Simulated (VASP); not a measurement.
Input of a VASP 6.6.1 run:

Contents of INCAR:

```
PREC = Accurate
ENCUT = 520
EDIFF = 1E-6
ISMEAR = 0
SIGMA = 0.1
LREAL = False
LASPH = True
NELM = 150
ALGO = Normal
ISIF = 2
LWAVE = False
LCHARG = False
ISPIN = 2
MAGMOM = 0 0 0 0 0 0 0 0 0 0 1 1
LORBIT = 11
GGA = PE
NBANDS = 36
```

Contents of KPOINTS:

```
regular mesh
0
Gamma
  4 4 2
```

File POSCAR:

```
Al5N
1.0
    4.7270925833      0.0000000000      0.0000000000
    0.0216860485      4.9584615796      0.0000000000
    0.1086588621      0.3959822759      8.4494289620
Al N
10 2
Direct
    0.0463541625      0.8253754959      0.1794841396
    0.9746676851      0.3549577778      0.7037594865
    0.9711442439      0.3255914979      0.0340334600
    0.9714582052      0.8353088882      0.5242120800
    0.9755429919      0.3363609031      0.3731121291
    0.9091209708      0.8507199908      0.8661902732
    0.4857745149      0.4578504763      0.2145805976
    0.4502727273      0.0606005456      0.6770357861
    0.4800868190      0.9671322412      0.3636198022
    0.4581755136      0.4713342937      0.8821979396
    0.7632263288      0.6825288684      0.3326053350
    0.5141758370      0.8322390211      0.8491689713
```

Potentials or basis: VASP PAW PBE potentials, release 64 (Al, N).

The run is started by

```console
$ cat potpaw_PBE.64/Al/POTCAR potpaw_PBE.64/N/POTCAR > POTCAR
$ mpirun -np 1 vasp_std > vasp.out
```

Question: Estimate the pressure.

Answer: -0.1 GPa.

Question: Predict the net moment.

Answer: 0.00 μB per cell.

Question: Estimate the largest force.

Answer: 0.027 eV/Å.

Question: What does it give for the band gap on the k mesh?

Answer: Zero (filled and empty bands overlap).

Forces on the atoms (eV/Å):
```
Al  -0.006  0.008  0.008
Al   0.006 -0.006 -0.002
Al   0.001 -0.005 -0.009
Al   0.009  0.013  0.001
Al  -0.016  0.022  0.003
Al   0.004  0.006  0.009
Al   0.002 -0.005  0.003
Al  -0.006  0.001  0.002
Al   0.009 -0.015 -0.003
Al  -0.003 -0.004 -0.003
N    0.002 -0.015 -0.010
N   -0.002 -0.001  0.001
```

Caveat: the k points lie up to 0.37 Å⁻¹ apart, too coarse for converged energies and pressures of a metal.

Timing: the PBE single point behind this (12 atoms in its input) took 4.4 min of wall time on one MPI rank of Intel Xeon Platinum 8375C (Ice Lake). The host was shared, so the time is rough.
